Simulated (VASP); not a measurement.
A run of VASP 6.6.1 is set up as follows.

File INCAR:

```
ALGO     = Normal         # electronic algorithm
EDIFF    = 1E-8           # SCF threshold, eV
ENCUT    = 580            # plane-wave cutoff, eV
GGA_COMPAT= False        
ISIF     = 2              # what is computed and relaxed
ISMEAR   = 0              # smearing method
KPAR     = 4            
LASPH    = True           # aspherical terms in the spheres
LCALCEPS = True         
LCHARG   = False          # write CHGCAR
LMIXTAU  = True         
LREAL    = False          # projectors in reciprocal space
LWAVE    = False          # write WAVECAR
METAGGA  = R2SCAN         # meta-GGA
NELM     = 120            # most SCF steps
PREC     = Accurate       # precision mode
SIGMA    = 0.01           # smearing width, eV
```

The input KPOINTS:

```
k-points
0
Gamma
  4 4 6
```

POSCAR

```
ZnF2
1.0
    4.7033667425      0.0000000000      0.0000000000
    0.0000000000      4.7033667425      0.0000000000
    0.0000000000      0.0000000000      3.1267876133
Zn F
2 4
Direct
    0.0000000000      0.0000000000      0.0000000000
    0.5000000000      0.5000000000      0.5000000000
    0.3031909069      0.3031909069      0.0000000000
    0.1968090931      0.8031909069      0.5000000000
    0.8031909069      0.1968090931      0.5000000000
    0.6968090931      0.6968090931      0.0000000000
```

Potentials or basis: VASP PAW PBE potentials, release 64 (Zn, F).

Run with:

```sh
$ cat potpaw_PBE.64/Zn/POTCAR potpaw_PBE.64/F/POTCAR > POTCAR
$ mpirun -np 4 vasp_std > vasp.out
```

(1) Predict the electronic dielectric tensor (diagonal).

(2) Estimate the Born charges (mean of the diagonal).

(3) What does it give for the band gap on the k mesh?

Results:

(1) 2.33, 2.33, 2.43.

(2) Zn +2.25; F -1.12 e.

(3) 4.22 eV.

Caveat: the structure was generated, so it needn't be the stable form of ZnF2.

Time and hardware: the VASP run behind this (6 atoms in its input) needed 19 min (wall time) on 4 MPI ranks of Intel Xeon Platinum 8259CL (Skylake/Cascade Lake). The host was shared, so the time is rough.
